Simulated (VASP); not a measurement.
# Ti2SeS (P6/mmm) in VASP: single point with PBE

Aim: the single point of Ti2SeS with PBE.

Program: VASP 6.6.1. These are calculated values, not measurements. Logs are shortened: lines on timing, memory, paths and dates and some standing lists are left out, and cuts for length are marked.

**1. The cell of the first run**

The structure is hexagonal, space group P6/mmm (No. 191). The conventional cell has a = 4.595 Å, b = 4.595 Å, c = 5.236 Å, α = 90.00°, β = 90.00°, γ = 120.00°. Ti (site symmetry -6m2) has 3 Ti at 2.65 Å and 3 Se at 2.65 Å within 3.5 Å. Se (site symmetry 6/mmm) has 2 S at 2.62 Å and 6 Ti at 2.65 Å within 3.5 Å. Within 3.5 Å of S (site symmetry 6/mmm) lie 2 Se at 2.62 Å.

The cell was generated, and may not be a known phase.

**2. Single point, PBE, collinear spin**

INCAR reads:

```
SYSTEM = Ti2SeS
PREC = Accurate ; ENCUT = 500
EDIFF = 1E-6 ; ISMEAR = 0
SIGMA = 0.15 ; LREAL = .False.
LASPH = .True. ; NELM = 200
ALGO = Normal ; ISIF = 2
LWAVE = .False. ; LCHARG = .True.
ISPIN = 2 ; MAGMOM = 1 1 0 0
LORBIT = 11 ; LMAXMIX = 4
GGA = PE ; LELF = .True.
LVHAR = .True. ; NBANDS = 30
GGA_COMPAT = .False.
```

KPOINTS reads:

```
regular mesh
0
Gamma
  3 3 3
  0 0 0
```

POSCAR reads:

```
Ti2SeS
1.0
    4.5947363298      0.0000000027      0.0000000000
   -2.2973681673      3.9791583839      0.0000000000
    0.0000000000      0.0000000000      5.2364610052
Ti Se S
2 1 1
Direct
    0.3333333333      0.6666666667      0.5000000000
    0.6666666667      0.3333333333      0.5000000000
    0.0000000000      0.0000000000      0.5000000000
    0.0000000000      0.0000000000      0.0000000000
```

Potentials or basis: VASP PAW PBE potentials, release 64 (Ti_sv, Se, S).

Started as:

```bash
$ cat potpaw_PBE.64/Ti_sv/POTCAR potpaw_PBE.64/Se/POTCAR potpaw_PBE.64/S/POTCAR > POTCAR
$ mpirun -np 1 vasp_std > vasp.out
```

OUTCAR:

```text
SYSTEM = Ti2SeS
   PREC = Accurate
   ENCUT = 500
   EDIFF = 1E-6
   ISMEAR = 0
   LREAL = .False.
   LASPH = .True.
   NELM = 200
   ISIF = 2
   ISPIN = 2
   LORBIT = 11
   GGA = PE

 ion  position               nearest neighbor table
   1  0.333  0.667  0.500-   2 2.65   2 2.65   3 2.65   3 2.65   3 2.65   2 2.65
   2  0.667  0.333  0.500-   1 2.65   1 2.65   3 2.65   3 2.65   3 2.65   1 2.65
   3  0.000  0.000  0.500-   4 2.62   4 2.62   1 2.65   2 2.65   1 2.65   2 2.65   2 2.65   1 2.65

   4  0.000  0.000  0.000-   3 2.62   3 2.62

  LATTYP: Found a hexagonal cell.
 ALAT       =     4.5947363298
 C/A-ratio  =     1.1396651797

  Lattice vectors:

 A1 = (   4.5947363298,   0.0000000027,   0.0000000000)
 A2 = (  -2.2973681673,   3.9791583839,   0.0000000000)
 A3 = (   0.0000000000,   0.0000000000,   5.2364610052)

Analysis of symmetry for initial positions (statically):
=====================================================================
 Subroutine PRICEL returns:
 Original cell was already a primitive cell.

 Routine SETGRP: Setting up the symmetry group for a
 hexagonal supercell.

 Subroutine GETGRP returns: Found 24 space group operations
 (whereof 24 operations were pure point group operations)
 out of a pool of 24 trial point group operations.

The static configuration has the point symmetry D_6h.

Analysis of symmetry for dynamics (positions and initial velocities):
=====================================================================
 Subroutine PRICEL returns:
 Original cell was already a primitive cell.

 Routine SETGRP: Setting up the symmetry group for a
 hexagonal supercell.

 Subroutine GETGRP returns: Found 24 space group operations
 (whereof 24 operations were pure point group operations)
 out of a pool of 24 trial point group operations.

The dynamic configuration has the point symmetry D_6h.

Analysis of structural, dynamic, and magnetic symmetry:
=====================================================================
 Subroutine PRICEL returns:
 Original cell was already a primitive cell.

 Routine SETGRP: Setting up the symmetry group for a
 hexagonal supercell.

 Subroutine GETGRP returns: Found 24 space group operations
 (whereof 24 operations were pure point group operations)
 out of a pool of 24 trial point group operations.

The overall configuration has the point symmetry D_6h.

 Subroutine INISYM returns: Found 24 space group operations
 (whereof 24 operations are pure point group operations),
 and found     1 'primitive' translations

----------------------------------------------------------------------------------------

                                     Primitive cell

  volume of cell :      95.7392

  direct lattice vectors                    reciprocal lattice vectors
     4.594736330  0.000000003  0.000000000     0.217640345  0.125654712  0.000000000
    -2.297368167  3.979158384  0.000000000    -0.000000000  0.251309424  0.000000000
     0.000000000  0.000000000  5.236461005     0.000000000  0.000000000  0.190968671

  length of vectors
     4.594736330  4.594736330  5.236461005     0.251309424  0.251309424  0.190968671

  position of ions in fractional coordinates (direct lattice)
     0.333333333  0.666666667  0.500000000
     0.666666667  0.333333333  0.500000000
     0.000000000  0.000000000  0.500000000
     0.000000000  0.000000000  0.000000000

  ion indices of the primitive-cell ions
   primitive index   ion index
                 1           1
                 2           2
                 3           3
                 4           4

----------------------------------------------------------------------------------------

 KPOINTS: regular mesh

Automatic generation of k-mesh.
 Grid dimensions read from file:
 generate k-points for:    3    3    3

 Generating k-lattice:

  Cartesian coordinates                     Fractional coordinates (reciprocal lattice)
     0.072546782  0.041884904  0.000000000     0.333333333  0.000000000  0.000000000
    -0.000000000  0.083769808  0.000000000     0.000000000  0.333333333  0.000000000
     0.000000000  0.000000000  0.063656224     0.000000000  0.000000000  0.333333333

  Length of vectors
     0.083769808  0.083769808  0.063656224

  Shift w.r.t. Gamma in fractional coordinates (k-lattice)
     0.000000000  0.000000000  0.000000000

 Subroutine IBZKPT returns following result:
 ===========================================

 Found      6 irreducible k-points:

 Following reciprocal coordinates:
            Coordinates               Weight
  0.000000  0.000000  0.000000      1.000000
  0.333333  0.000000  0.000000      6.000000
  0.333333  0.333333  0.000000      2.000000
  0.000000  0.000000  0.333333      2.000000
  0.333333  0.000000  0.333333     12.000000
  0.333333  0.333333  0.333333      4.000000
   k-points           NKPTS =      6   k-points in BZ     NKDIM =      6   number of bands    NBANDS=     30
   number of dos      NEDOS =    301   number of ions     NIONS =      4
   total plane-waves  NPLWV =  51840
   dimension x,y,z NGX =    36 NGY =   36 NGZ =   40
   dimension x,y,z NGXF=    72 NGYF=   72 NGZF=   80
   ions per type =               2   1   1
   NGX,Y,Z   is equivalent  to a cutoff of  13.03, 13.03, 12.70 a.u.
   NGXF,Y,Z  is equivalent  to a cutoff of  26.05, 26.05, 25.40 a.u.
 SYSTEM =  Ti2SeS
   PREC   = accura    normal or accurate (medium, high low for compatibility)
   ISTART =      0    job   : 0-new  1-cont  2-samecut
   ICHARG =      2    charge: 1-file 2-atom 10-const
   ISPIN  =      2    spin polarized calculation?
   LNONCOLLINEAR =      F non collinear calculations
   LSORBIT =      F    spin-orbit coupling
   LASPH  =      T    aspherical Exc in radial PAW
   ENCUT  =  500.0 eV  36.75 Ry    6.06 a.u.   8.38  8.38  9.55*2*pi/ulx,y,z
   NELM   =    200;   NELMIN=  2; NELMDL= -5     # of ELM steps
   EDIFF  = 0.1E-05   stopping-criterion for ELM
   LREAL  =      F    real-space projection
   EDIFFG = 0.1E-04   stopping-criterion for IOM
   NSW    =      0    number of steps for IOM
   IBRION =     -1    ionic relax: 0-MD 1-quasi-New 2-CG
   NFREE  =      0    steps in history (QN), initial steepest desc. (CG)
   ISIF   =      2    stress and relaxation
   ISYM   =      2    0-nonsym 1-usesym 2-fastsym
   POTIM  = 0.5000    time-step for ionic-motion
   TEBEG  =    0.0;   TEEND  =   0.0 temperature during run
   PSTRESS=    0.0 pullay stress
   NELECT =      36.0000    total number of electrons
   NUPDOWN=      -1.0000    fix difference up-down
   EMIN   =  10.00;   EMAX   =-10.00  energy-range for DOS
   EFERMI =   0.00;   METHOD = LEGACY
   ISMEAR =     0;   SIGMA  =   0.15  broadening in eV -4-tet -1-fermi 0-gaus
   EFERMI_NEDOS =   21; number of points for ismear=-14 and -15
   IALGO  =     38    algorithm
   IMIX   =      4    mixing-type and parameters
     AMIX     =   0.40;   BMIX     =  1.00
     AMIX_MAG =   1.60;   BMIX_MAG =  1.00
  volume/ion in A,a.u.               =      23.93       161.52
  Fermi-wavevector in a.u.,A,eV,Ry     =   1.181623  2.232945 18.996916  1.396234
  Thomas-Fermi vector in A             =   2.317893
   LORBIT       =     11    0 simple, 1 ext, 2 COOP (PROOUT), +10 PAW based schemes
   GGA     = PE    functional components
   LHFCALC =     F    Hartree Fock is set to
   AEXX    =    0.0000 exact exchange contribution
   IVDW    =     0    specifies the selected vdW correction
   LEPSILON=     F    determine dielectric tensor
   LRPA    =     F    only Hartree local field effects (RPA)
 spin polarized calculation
 Gauss-broadening in eV      SIGMA  =   0.15
  energy-cutoff  :      500.00
  volume of cell :       95.74
 maximum number of plane-waves:      2461
 NGX is ok and might be reduce to    36

 number of electron      35.9999988 magnetization       2.7287202

 Free energy of the ion-electron system (eV)
  ---------------------------------------------------
  ext. energy  EPLUGINS =         0.00000000
  ---------------------------------------------------
  free energy    TOTEN  =       -21.11587820 eV

  energy without entropy =      -21.06275825  energy(sigma->0) =      -21.08931822

 E-fermi :   4.7831     XC(G=0):  -9.2588

 val. band max:        4.7581636244   @ k =   0.3333   0.3333   0.3333
 cond. band min:       4.8223379922   @ k =   0.3333   0.0000   0.0000
 fundamental gap:      0.0641743678
 Fermi energy:         4.7831399473

 spin component 1

 k-point     1 :       0.0000    0.0000    0.0000
  band No.  band energies     occupation
      1     -52.6517      1.00000
      2     -52.4760      1.00000
      3     -29.1858      1.00000
      4     -29.0551      1.00000
      5     -29.0551      1.00000
      6     -29.0441      1.00000
[... 22 lines left out ...]
     29       9.1711      0.00000
     30       9.2749      0.00000

 k-point     2 :       0.3333    0.0000    0.0000
  band No.  band energies     occupation
      1     -52.6149      1.00000
      2     -52.5135      1.00000
      3     -29.1558      1.00000
      4     -29.0981      1.00000
      5     -29.0741      1.00000
      6     -28.9776      1.00000
[... 22 lines left out ...]
     29      10.0492      0.00000
     30      12.1215      0.00000

 k-point     3 :       0.3333    0.3333    0.0000
  band No.  band energies     occupation
      1     -52.5643      1.00000
      2     -52.5643      1.00000
      3     -29.1445      1.00000
      4     -29.1149      1.00000
      5     -29.1149      1.00000
      6     -28.7932      1.00000
[... 22 lines left out ...]
     29       9.9256      0.00000
     30      10.7484      0.00000

 k-point     4 :       0.0000    0.0000    0.3333
  band No.  band energies     occupation
      1     -52.6517      1.00000
      2     -52.4760      1.00000
      3     -29.1860      1.00000
      4     -29.0551      1.00000
      5     -29.0551      1.00000
      6     -29.0442      1.00000
[... 22 lines left out ...]
     29       9.5422      0.00000
     30       9.5422      0.00000

 k-point     5 :       0.3333    0.0000    0.3333
  band No.  band energies     occupation
      1     -52.6149      1.00000
      2     -52.5135      1.00000
      3     -29.1559      1.00000
      4     -29.0981      1.00000
      5     -29.0742      1.00000
      6     -28.9776      1.00000
[... 22 lines left out ...]
     29      10.0507      0.00000
     30      10.8434      0.00000

 k-point     6 :       0.3333    0.3333    0.3333
  band No.  band energies     occupation
      1     -52.5643      1.00000
      2     -52.5643      1.00000
      3     -29.1445      1.00000
      4     -29.1150      1.00000
      5     -29.1150      1.00000
      6     -28.7932      1.00000
[... 22 lines left out ...]
     29      10.3552      0.00000
     30      11.2979      0.00000
 Fermi energy:         4.7831399473

 spin component 2

 k-point     1 :       0.0000    0.0000    0.0000
  band No.  band energies     occupation
      1     -51.6887      1.00000
      2     -51.5182      1.00000
      3     -28.2991      1.00000
      4     -28.1641      1.00000
      5     -28.0343      1.00000
      6     -28.0343      1.00000
[... 22 lines left out ...]
     29       9.7231      0.00000
     30       9.8496      0.00000

 k-point     2 :       0.3333    0.0000    0.0000
  band No.  band energies     occupation
      1     -51.6529      1.00000
      2     -51.5545      1.00000
      3     -28.2704      1.00000
      4     -28.1926      1.00000
      5     -28.0785      1.00000
      6     -27.9626      1.00000
[... 22 lines left out ...]
     29      10.5815      0.00000
     30      12.3803      0.00000

 k-point     3 :       0.3333    0.3333    0.0000
  band No.  band energies     occupation
      1     -51.6038      1.00000
      2     -51.6038      1.00000
      3     -28.2315      1.00000
      4     -28.2315      1.00000
      5     -28.1270      1.00000
      6     -27.7824      1.00000
[... 22 lines left out ...]
     29      10.6214      0.00000
     30      11.2290      0.00000

 k-point     4 :       0.0000    0.0000    0.3333
  band No.  band energies     occupation
      1     -51.6887      1.00000
      2     -51.5181      1.00000
      3     -28.2993      1.00000
      4     -28.1642      1.00000
      5     -28.0342      1.00000
      6     -28.0342      1.00000
[... 22 lines left out ...]
     29      10.1558      0.00000
     30      10.1558      0.00000

 k-point     5 :       0.3333    0.0000    0.3333
  band No.  band energies     occupation
      1     -51.6529      1.00000
      2     -51.5545      1.00000
      3     -28.2706      1.00000
      4     -28.1927      1.00000
      5     -28.0785      1.00000
      6     -27.9626      1.00000
[... 22 lines left out ...]
     29      10.4815      0.00000
     30      11.4353      0.00000

 k-point     6 :       0.3333    0.3333    0.3333
  band No.  band energies     occupation
      1     -51.6038      1.00000
      2     -51.6038      1.00000
      3     -28.2316      1.00000
      4     -28.2316      1.00000
      5     -28.1270      1.00000
      6     -27.7824      1.00000
[... 22 lines left out ...]
     29      11.1531      0.00000
     30      11.8807      0.00000

------------------------ aborting loop because EDIFF is reached ----------------------------------------

  FORCE on cell =-STRESS in cart. coord.  units (eV):
  Direction    XX          YY          ZZ          XY          YZ          ZX
  --------------------------------------------------------------------------------------
  -------------------------------------------------------------------------------------
  Total       -0.1569275     -0.1569275      0.3669060      0.0000000     -0.0000000      0.0000000
  in kB       -2.6261529     -2.6261529      6.1401036      0.0000000     -0.0000000      0.0000000
  external PRESSURE =       0.2959326 kB  Pullay stress =       0.0000000 kB

 VOLUME and BASIS-vectors are now :
 -----------------------------------------------------------------------------
  energy-cutoff  :      500.00
  volume of cell :       95.74
      direct lattice vectors                 reciprocal lattice vectors
     4.594736330  0.000000003  0.000000000     0.217640345  0.125654712  0.000000000
    -2.297368167  3.979158384  0.000000000    -0.000000000  0.251309424  0.000000000
     0.000000000  0.000000000  5.236461005     0.000000000  0.000000000  0.190968671

 POSITION                                       TOTAL-FORCE (eV/Angst)
 -----------------------------------------------------------------------------------
     -0.00000      2.65277      2.61823        -0.000000     -0.000000      0.000000
      2.29737      1.32639      2.61823         0.000000      0.000000     -0.000000
      0.00000      0.00000      2.61823        -0.000000      0.000000      0.000000
      0.00000      0.00000      0.00000        -0.000000      0.000000      0.000000
 -----------------------------------------------------------------------------------
    total drift:                                0.000000      0.000000     -0.000000

  FREE ENERGIE OF THE ION-ELECTRON SYSTEM (eV)
  ---------------------------------------------------
  free  energy   TOTEN  =       -21.1158782002 eV

  energy  without entropy=      -21.0627582468  energy(sigma->0) =      -21.08931822

 total charge

# of ion       s       p       d       tot
------------------------------------------
    1        2.167   6.068   2.080  10.314
    2        2.167   6.068   2.080  10.314
    3        1.456   2.285   0.116   3.857
    4        1.403   2.191   0.000   3.594
--------------------------------------------------
tot          7.192  16.612   4.276  28.080

 magnetization (x)

# of ion       s       p       d       tot
------------------------------------------
    1        0.028   0.049   0.994   1.072
    2        0.028   0.049   0.994   1.072
    3        0.005  -0.090   0.007  -0.078
    4       -0.006  -0.029   0.000  -0.035
--------------------------------------------------
tot          0.055  -0.021   1.996   2.030
```

Run time: 63 s. Hardware: 1 thread of Intel Xeon 8481C, shared host; peak memory 0.26 GiB.

Results:

| Property | Result |
| --- | --- |
| Free energy | -21.1159 eV |
| Pressure | 0.0 GPa |
| Net moment | 2.73 μB per cell |
| Site moments | Ti +1.07; Se -0.08; S -0.04 μB |
| Valence electrons inside the program's atomic spheres | Ti 10.31; Se 3.86; S 3.59 |

Stress tensor (GPa, compression positive):
```
-0.26  0.00  0.00
 0.00 -0.26  0.00
 0.00  0.00  0.61
```

Caveat: the k points lie up to 0.53 Å⁻¹ apart.
